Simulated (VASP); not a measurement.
# Ge (I4_1/amd) in VASP: a series of runs, part 2 of 2

VASP 6.6.1. The steps go on from the part before.

## Step 4: Single point, PBEsol (equal xx and yy strain of -1 %)

INCAR reads:

```
PREC = Accurate
ENCUT = 520
EDIFF = 1E-6
ISMEAR = -1
SIGMA = 0.05
LREAL = False
LASPH = True
NELM = 100
ALGO = Normal
ISIF = 2
LWAVE = False
LCHARG = False
GGA = PS
NBANDS = 21
```

KPOINTS reads:

```
Automatic mesh
0
Gamma
  11 11 11
```

POSCAR reads:

```
Ge
1.0
    0.0000000000      2.8004823000      2.8287700000
    2.8004823000      0.0000000000      2.8287700000
    2.8004823000      2.8004823000      0.0000000000
Ge
2
Direct
    0.5000000000      0.5000000000      0.5000000000
    0.7500000000      0.7500000000      0.7500000000
```

Started as:

```sh
$ cat potpaw_PBE.64/Ge_d/POTCAR > POTCAR
$ mpirun -np 1 vasp_std > vasp.out
```

It took 63 s on 1 thread of Intel Xeon Platinum 8488C (Sapphire Rapids), shared host; peak memory 0.22 GiB.

Results (log left out):

```yaml
Free_energy: -9.8640 eV
Pressure: 2.0 GPa
Band_gap_on_the_k_mesh: 0.15 eV
```

Stress tensor (GPa, compression positive):
```
2.29 0.00 0.00
0.00 2.29 0.00
0.00 0.00 1.54
```

Levels at points of the mesh, in eV from the valence-band top:
```tsv
k point	band 10	band 11	band 12	band 13	band 14	band 15	band 16	band 17	band 18	band 19
(0.00, 0.00, 0.00)	-24.54	-12.98	-0.08	0.00	0.00	0.15	2.50	2.50	2.55	6.24
```

Caveat: the cell differs from its parent crystal (equal xx and yy strain of -1 %); the PAW data sets were made with another functional, which shifts forces and pressure a little.

## Step 5: Single point, PBEsol (zz strain of -1 %)

INCAR reads:

```
ALGO = Normal ; EDIFF = 1E-6
ENCUT = 520 ; GGA = PS
ISIF = 2 ; ISMEAR = -1
LASPH = T ; LCHARG = F
LREAL = F ; LWAVE = F
NBANDS = 21 ; NELM = 100
PREC = Accurate ; SIGMA = 0.05
```

KPOINTS reads:

```
k-points
0
Gamma
  11 11 11
```

POSCAR reads:

```
Ge
1.0
    0.0000000000      2.8287700000      2.8004823000
    2.8287700000      0.0000000000      2.8004823000
    2.8287700000      2.8287700000      0.0000000000
Ge
2
Direct
    0.5000000000      0.5000000000      0.5000000000
    0.7500000000      0.7500000000      0.7500000000
```

Potentials or basis: VASP PAW PBE potentials, release 64 (Ge_d).

Started as:

```sh
$ cat potpaw_PBE.64/Ge_d/POTCAR > POTCAR
$ mpirun -np 1 vasp_std > vasp.out
```

OUTCAR:

```text
EDIFF = 1E-6
   ENCUT = 520
   GGA = PS
   ISIF = 2
   ISMEAR = -1
   LASPH = T
   LREAL = F
   NELM = 100
   PREC = Accurate

 ion  position               nearest neighbor table
   1  0.500  0.500  0.500-   2 2.44   2 2.44   2 2.44   2 2.44
   2  0.750  0.750  0.750-   1 2.44   1 2.44   1 2.44   1 2.44

  LATTYP: Found a body centered tetragonal cell.
 ALAT       =     4.0004848988
 C/A-ratio  =     1.4000714267

  Lattice vectors:

 A1 = (   0.0000000000,  -2.8287700000,  -2.8004823000)
 A2 = (   0.0000000000,   2.8287700000,  -2.8004823000)
 A3 = (   2.8287700000,   0.0000000000,   2.8004823000)

Analysis of symmetry for initial positions (statically):
=====================================================================
 Subroutine PRICEL returns:
 Original cell was already a primitive cell.

 Routine SETGRP: Setting up the symmetry group for a
 body centered tetragonal supercell.

 Subroutine GETGRP returns: Found 16 space group operations
 (whereof  8 operations were pure point group operations)
 out of a pool of 16 trial point group operations.

The static configuration has the point symmetry D_2d.
 The point group associated with its full space group is D_4h.

Analysis of symmetry for dynamics (positions and initial velocities):
=====================================================================
 Subroutine PRICEL returns:
 Original cell was already a primitive cell.

 Routine SETGRP: Setting up the symmetry group for a
 body centered tetragonal supercell.

 Subroutine GETGRP returns: Found 16 space group operations
 (whereof  8 operations were pure point group operations)
 out of a pool of 16 trial point group operations.

The dynamic configuration has the point symmetry D_2d.
 The point group associated with its full space group is D_4h.

 Subroutine INISYM returns: Found 16 space group operations
[... 111 lines left out ...]
   EFERMI =   0.00;   METHOD = LEGACY
   ISMEAR =    -1;   SIGMA  =   0.05  broadening in eV -4-tet -1-fermi 0-gaus
   EFERMI_NEDOS =   21; number of points for ismear=-14 and -15
   IALGO  =     38    algorithm
   IMIX   =      4    mixing-type and parameters
     AMIX     =   0.40;   BMIX     =  1.00
     AMIX_MAG =   1.60;   BMIX_MAG =  1.00
  volume/ion in A,a.u.               =      22.41       151.23
  Fermi-wavevector in a.u.,A,eV,Ry     =   1.399506  2.644683 26.648608  1.958617
  Thomas-Fermi vector in A             =   2.522559
   LORBIT       =      0    0 simple, 1 ext, 2 COOP (PROOUT), +10 PAW based schemes
   GGA     = PS    functional components
   LHFCALC =     F    Hartree Fock is set to
   AEXX    =    0.0000 exact exchange contribution
   IVDW    =     0    specifies the selected vdW correction
   LEPSILON=     F    determine dielectric tensor
   LRPA    =     F    only Hartree local field effects (RPA)
 non-spin polarized calculation
  energy-cutoff  :      520.00
  volume of cell :       44.82
 maximum number of plane-waves:      1243
 NGX is ok and might be reduce to    30

 number of electron      28.0000028 magnetization

 Free energy of the ion-electron system (eV)
  ---------------------------------------------------
  ext. energy  EPLUGINS =         0.00000000
  ---------------------------------------------------
  free energy    TOTEN  =        -9.86882121 eV

  energy without entropy =       -9.86835993  energy(sigma->0) =       -9.86859057

 E-fermi :   5.0122     XC(G=0): -10.1773

 val. band max:        4.9351699934   @ k =   0.0000   0.0000   0.0000
 cond. band min:       5.0126674161   @ k =   0.0000   0.0000   0.0000
 fundamental gap:      0.0774974227
 Fermi energy:         5.0121568473

 k-point     1 :       0.0000    0.0000    0.0000
  band No.  band energies     occupation
      1     -19.8186      2.00000
      2     -19.8160      2.00000
      3     -19.8160      2.00000
      4     -19.7800      2.00000
      5     -19.7790      2.00000
      6     -19.5633      2.00000
[... 565 lines left out ...]
     20      14.5409      0.00000
     21      14.7132      0.00000

 [... further k-points ...]

------------------------ aborting loop because EDIFF is reached ----------------------------------------

  FORCE on cell =-STRESS in cart. coord.  units (eV):
  Direction    XX          YY          ZZ          XY          YZ          ZX
  --------------------------------------------------------------------------------------
  -------------------------------------------------------------------------------------
  Total        0.2936000      0.2936000      0.4920231      0.0000000      0.0000000      0.0000000
  in kB       10.4956295     10.4956295     17.5888699      0.0000000      0.0000000      0.0000000
  external PRESSURE =      12.8600429 kB  Pullay stress =       0.0000000 kB

 VOLUME and BASIS-vectors are now :
 -----------------------------------------------------------------------------
  energy-cutoff  :      520.00
  volume of cell :       44.82
      direct lattice vectors                 reciprocal lattice vectors
     0.000000000  2.828770000  2.800482300    -0.176755268  0.176755268  0.178540675
     2.828770000  0.000000000  2.800482300     0.176755268 -0.176755268  0.178540675
     2.828770000  2.828770000  0.000000000     0.176755268  0.176755268 -0.178540675

 POSITION                                       TOTAL-FORCE (eV/Angst)
 -----------------------------------------------------------------------------------
      2.82877      2.82877      2.80048        -0.000000     -0.000000      0.000000
      4.24315      4.24315      4.20072         0.000000      0.000000     -0.000000
 -----------------------------------------------------------------------------------
    total drift:                                0.000000     -0.000000     -0.000000

  FREE ENERGIE OF THE ION-ELECTRON SYSTEM (eV)
  ---------------------------------------------------
  free  energy   TOTEN  =        -9.8688212051 eV

  energy  without entropy=       -9.8683599328  energy(sigma->0) =       -9.86859057
```

OSZICAR:

```text
N       E                     dE             d eps       ncg     rms          rms(c)
DAV:   1     0.192949320662E+03    0.19295E+03   -0.14622E+04  5969   0.366E+03
DAV:   2     0.181086867897E+02   -0.17484E+03   -0.16919E+03  5327   0.625E+02
DAV:   3    -0.909499152994E+01   -0.27204E+02   -0.27034E+02  6022   0.144E+02
DAV:   4    -0.100108106002E+02   -0.91582E+00   -0.91521E+00  6012   0.311E+01
DAV:   5    -0.100256072661E+02   -0.14797E-01   -0.14796E-01  5962   0.436E+00    0.331E+00
DAV:   6    -0.991866060966E+01    0.10695E+00   -0.36898E-02  7166   0.227E+00    0.188E+00
DAV:   7    -0.986767742406E+01    0.50983E-01   -0.60506E-02  5690   0.243E+00    0.158E-01
DAV:   8    -0.986871225735E+01   -0.10348E-02   -0.69509E-03  6137   0.115E+00    0.506E-02
DAV:   9    -0.986880490658E+01   -0.92649E-04   -0.23043E-04  6284   0.218E-01    0.118E-02
DAV:  10    -0.986882058362E+01   -0.15677E-04   -0.20800E-05  6897   0.375E-02    0.545E-03
DAV:  11    -0.986882163457E+01   -0.10510E-05   -0.53797E-06  7240   0.382E-02    0.156E-03
DAV:  12    -0.986882120512E+01    0.42945E-06   -0.87513E-07  3681   0.193E-02
   1 F= -.98688212E+01 E0= -.98685906E+01  d E =-.461272E-03
```

Wall time 65 s (1 thread of Intel Xeon Platinum 8488C (Sapphire Rapids), shared host); peak memory 0.23 GiB.

Results:

```yaml
Free_energy: -9.8688 eV
Pressure: 1.3 GPa
Band_gap_on_the_k_mesh: 0.03 eV
```

Stress tensor (GPa, compression positive):
```
1.05 0.00 0.00
0.00 1.05 0.00
0.00 0.00 1.76
```

Levels at points of the mesh, in eV from the valence-band top:
| k point | band 10 | band 11 | band 12 | band 13 | band 14 | band 15 | band 16 | band 17 | band 18 | band 19 |
| --- | --- | --- | --- | --- | --- | --- | --- | --- | --- | --- |
| (0.00, 0.00, 0.00) | -24.56 | -12.93 | -0.08 | -0.08 | 0.00 | 0.03 | 2.45 | 2.50 | 2.50 | 6.19 |

Caveat: the cell differs from its parent crystal (zz strain of -1 %); the PAW data sets were made with another functional, which shifts forces and pressure a little.

## Step 6: The runs side by side

```tsv
cell	gap on the mesh (eV)	pressure (GPa)
a = 3.961, b = 3.961, c = 3.920 Å, angles 60.3, 60.3, 59.3°, 2 atoms	0.20	3.7
a = 3.961, b = 3.961, c = 4.000 Å, angles 59.7, 59.7, 60.7°, 2 atoms	0.07	2.0
a = 3.981, b = 3.981, c = 3.960 Å, angles 60.2, 60.2, 59.7°, 2 atoms	0.15	2.0
a = 3.981, b = 3.981, c = 4.000 Å, angles 59.8, 59.8, 60.3°, 2 atoms	0.03	1.3
```

Alike in all rows: task single point; level PBEsol; potentials or basis VASP PAW PBE potentials, release 64 (Ge_d); no spin polarisation; k mesh 11 × 11 × 11; cutoff (eV) 520; smearing fermi-dirac 0.05 eV.

Caveats: the PAW data sets were made with another functional, which shifts forces and pressure a little; the cell stands under pressure (at least some runs).

Total energies depend on the potentials used, so only differences within one code and one set of settings carry meaning.

The gap in the log of VASP goes by the Fermi energy; the results here count the filled bands.